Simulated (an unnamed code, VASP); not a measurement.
One calculation of TlOs2, two programs

File INCAR:

```
PREC = Accurate ; ENCUT = 600
EDIFF = 1E-6 ; ISMEAR = 0
SIGMA = 0.1 ; LREAL = False
LASPH = True ; NELM = 120
ALGO = Normal ; ISIF = 2
LWAVE = False ; LCHARG = True
GGA = PE ; LELF = True
LVHAR = True ; NBANDS = 38
GGA_COMPAT = False
```

KPOINTS

```
regular mesh
0
Gamma
  6 6 6
```

POSCAR

```
TlOs2
1.0
    0.0000000000      3.7807066328      3.7807066328
    3.7807066328      0.0000000000      3.7807066328
    3.7807066328      3.7807066328      0.0000000000
Tl Os
2 4
Direct
    0.5000000000      0.5000000000      0.5000000000
    0.7500000000      0.7500000000      0.7500000000
    0.1250000000      0.1250000000      0.1250000000
    0.6250000000      0.1250000000      0.1250000000
    0.1250000000      0.1250000000      0.6250000000
    0.1250000000      0.6250000000      0.1250000000
```

Input for the unnamed code:

```yaml
crystal:
  lattice:
    - [0.0, 3.7807066328, 3.7807066328]
    - [3.7807066328, 0.0, 3.7807066328]
    - [3.7807066328, 3.7807066328, 0.0]
  atoms:
    - { symbol: Tl, position: [0.5, 0.5, 0.5] }
    - { symbol: Tl, position: [0.75, 0.75, 0.75] }
    - { symbol: Os, position: [0.125, 0.125, 0.125] }
    - { symbol: Os, position: [0.625, 0.125, 0.125] }
    - { symbol: Os, position: [0.125, 0.125, 0.625] }
    - { symbol: Os, position: [0.125, 0.625, 0.125] }
basis:
  ecutwfc: 420
kpoints:
  mp_grid: { grid: [6, 6, 6] }
hamiltonian:
  xc: pbe
scf:
  occupations: { method: gaussian, width: 0.1 }
output:
  forces: true
  stress: true
  eigenvalues: true
```

Alike in both runs: task single point; functional PBE; k mesh 6 × 6 × 6; occupations gaussian, width 0.1 eV; no spin polarisation.

|  | VASP | unnamed code |
| --- | --- | --- |
| version | VASP 6.6.1 | unnamed code |
| potentials or method | VASP PAW PBE potentials, release 64 (Tl_d, Os) | scalar-relativistic, plane waves, PAW |
| plane-wave cutoff (eV) | 600 | 420 |
| valence electrons in the cell | 58 | 90 |

```csv
,VASP,unnamed code,unnamed code less VASP
gap on the k mesh at the Fermi level (eV),none,none,-
pressure (GPa),-0.1,-0.2,-0.03
```

A gap of «none» marks a metal or a gap that the smearing closes. The functional is the same, so the differences come from potentials, cutoffs and numerics. VASP's potentials hold 58 valence electrons a cell and the unnamed code's 90, so a difference there can come from the potentials and not from the codes.

Spin-orbit coupling is off throughout.

Run times:

|  | unnamed code | VASP |
| --- | --- | --- |
| wall time | 7.5 s | not given |
| run on | 1 thread | 1 core |
| processor | Arm Neoverse N1 | Intel Xeon 8259CL |
| launch command | `dft run input.yaml --threads 1 --pin off --max-ram 2560MiB --backend cpu --events-out ev --progress --plain --runs-dir out` | `mpirun -np 1 vasp_std > vasp.out` |

Each run was timed once on a host shared with other jobs, which can slow it. A run may also have computed things that aren't shown. The unnamed code was a development build.
